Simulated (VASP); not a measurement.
Wanted: the native input for a VASP 6.6.1 run.

```
Task                   : single point
Functional             : PBE
Potentials or basis    : VASP PAW PBE potentials, release 64 (Si, Mo_sv)
Cutoff                 : 500 eV
k mesh                 : 4 × 4 × 2
Occupations            : gaussian, width 0.2 eV
Spin                   : no spin polarisation
Dipole correction      : no
Further INCAR settings : ALGO = Normal; EDIFF = 1e-06; NBANDS = 31
```

The structure of Si7Mo lies in POSCAR:

```
Si7Mo
1.0
    2.3712250580     -4.0881936757      0.0000000000
    2.3712250580      4.0881936757      0.0000000000
    0.0000000000      0.0000000000      7.1002043726
Si Mo
7 1
Direct
    0.0000000000      0.5000000000      0.7581483521
    0.5000000000      0.0000000000      0.2418516479
    0.0000000000      0.5000000000      0.2418516479
    0.5000000000      0.0000000000      0.7581483521
    0.5000000000      0.5000000000      0.8339094464
    0.5000000000      0.5000000000      0.1660905536
    0.5000000000      0.5000000000      0.5000000000
    0.0000000000      0.0000000000      0.0000000000
```

The cell was generated, and may not be a known phase.

One way to write it, as run:

INCAR

```
SYSTEM = Si7Mo
  PREC = Accurate
  ENCUT = 500
  EDIFF = 1E-6
  ISMEAR = 0
  SIGMA = 0.2
  LREAL = .False.
  LASPH = .True.
  NELM = 120
  ALGO = Normal
  ISIF = 2
  LWAVE = .False.
  LCHARG = .False.
  GGA = PE
  NBANDS = 31
  GGA_COMPAT = .False.
```

KPOINTS

```
regular mesh
0
Gamma
  4 4 2
  0 0 0
```

Potentials or basis: VASP PAW PBE potentials, release 64 (Si, Mo_sv).

Run with:

```bash
$ cat potpaw_PBE.64/Si/POTCAR potpaw_PBE.64/Mo_sv/POTCAR > POTCAR
$ mpirun -np 1 vasp_std > vasp.out
```

It gave:

The pressure is -0.1 GPa. The largest force is 0.020 eV/Å and the band gap on the k mesh is zero (bands 21 and 22 overlap by 0.99 eV).

Caveat: the k points lie up to 0.44 Å⁻¹ apart, too coarse for converged energies and pressures of a metal.

Run time: 41 s on 1 thread of Intel Xeon 8481C, on a shared host, peak memory 0.27 GiB.
